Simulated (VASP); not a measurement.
Input of a VASP 6.6.1 run:

Contents of INCAR:

```
PREC = Accurate ; ENCUT = 600
EDIFF = 1E-6 ; ISMEAR = 0
SIGMA = 0.15 ; LREAL = False
LASPH = True ; NELM = 120
ALGO = Normal ; ISIF = 2
LWAVE = False ; LCHARG = False
GGA = PE ; NBANDS = 37
GGA_COMPAT = False
```

File KPOINTS:

```
Automatic mesh
0
Gamma
  3 3 3
```

File POSCAR:

```
Ta2Bi2O
1.0
    2.4768662990      1.4300194245      4.9403568954
   -2.4768662990      1.4300194245      4.9403568954
    0.0000000000     -2.8600388489      4.9403568954
Ta Bi O
2 2 1
Direct
    0.0829890516      0.0829890516      0.0829890516
    0.8407746433      0.8407746433      0.8407746433
    0.6359734753      0.6359734753      0.6359734753
    0.4243021020      0.4243021020      0.4243021020
    0.2069925179      0.2069925179      0.2069925179
```

Potentials or basis: VASP PAW PBE potentials, release 64 (Ta_pv, Bi_d, O).

Command:

```sh
$ cat potpaw_PBE.64/Ta_pv/POTCAR potpaw_PBE.64/Bi_d/POTCAR potpaw_PBE.64/O/POTCAR > POTCAR
$ mpirun -np 1 vasp_std > vasp.out
```

(1) Estimate the largest force.

(2) Predict the band gap on the k mesh.

## Answers

(1) 0.218 eV/Å.

(2) zero (bands 29 and 30 overlap by 0.56 eV).

Caveat: the k points lie up to 0.51 Å⁻¹ apart, too coarse for converged energies and pressures of a metal; spin-orbit coupling is left out, which moves the levels of the heavy elements.

Run time: the PBE single point behind this (5 atoms in its input) took 58 s of wall time on one MPI rank of Intel Xeon (Emerald Rapids). The host was shared with other jobs.
